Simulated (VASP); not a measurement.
Input of a VASP 6.6.1 run:

File POSCAR:

```
InP
1.0
    0.0451933442      2.9538133435      2.9538133435
    2.9538133435      0.0451933442      2.9538133435
    2.9990066877      2.9990066877      0.0000000000
In P
1 1
Direct
    0.0025243361      0.0025243361     -0.0025243361
    0.2474756639      0.2474756639      0.2525243361
```

Contents of INCAR.step1:

```
PREC = Accurate ; ENCUT = 520
ISMEAR = 0 ; SIGMA = 0.01
LREAL = False ; LASPH = True
NELM = 60 ; NBANDS = 16
GGA = PE ; ALGO = Normal
EDIFF = 1E-4 ; LWAVE = True
LCHARG = False
```

The input INCAR.step2:

```
PREC = Accurate ; ENCUT = 520
EDIFF = 1E-6 ; ISMEAR = 0
SIGMA = 0.01 ; LREAL = False
LASPH = True ; NELM = 60
ALGO = Normal ; ISIF = 2
LWAVE = False ; LCHARG = False
METAGGA = R2SCAN ; LMIXTAU = True
NBANDS = 16 ; ISTART = 1
```

Contents of KPOINTS:

```
Automatic mesh
0
Gamma
  8 8 8
```

Potentials or basis: VASP PAW PBE potentials, release 64 (In_d, P).

The run is started by

```bash
$ cat potpaw_PBE.64/In_d/POTCAR potpaw_PBE.64/P/POTCAR > POTCAR
$ cp INCAR.step1 INCAR
$ mpirun -np 1 vasp_std > vasp.out
$ cp INCAR.step2 INCAR
$ mpirun -np 1 vasp_std > vasp.out
```

**Question.** Estimate the pressure.

**Answer.** -0.1 GPa.

**Question.** Estimate the band gap on the k mesh.

**Answer.** 0.91 eV, direct.

Forces in eV/Å, atoms in the order of the input:
```
In   0.000  0.000 -0.002
P    0.000  0.000  0.002
```

Caveat: the cell differs from its parent crystal (shear xy strain +3.1%); the PAW data sets were made with another functional, which shifts forces and pressure a little; spin-orbit coupling is left out, which moves the levels of the heavy elements.

Cost: the r2SCAN single point behind this (2 atoms in its input) took 5.3 min of wall time on one MPI rank of AMD EPYC 7R13. The host was shared with other jobs.
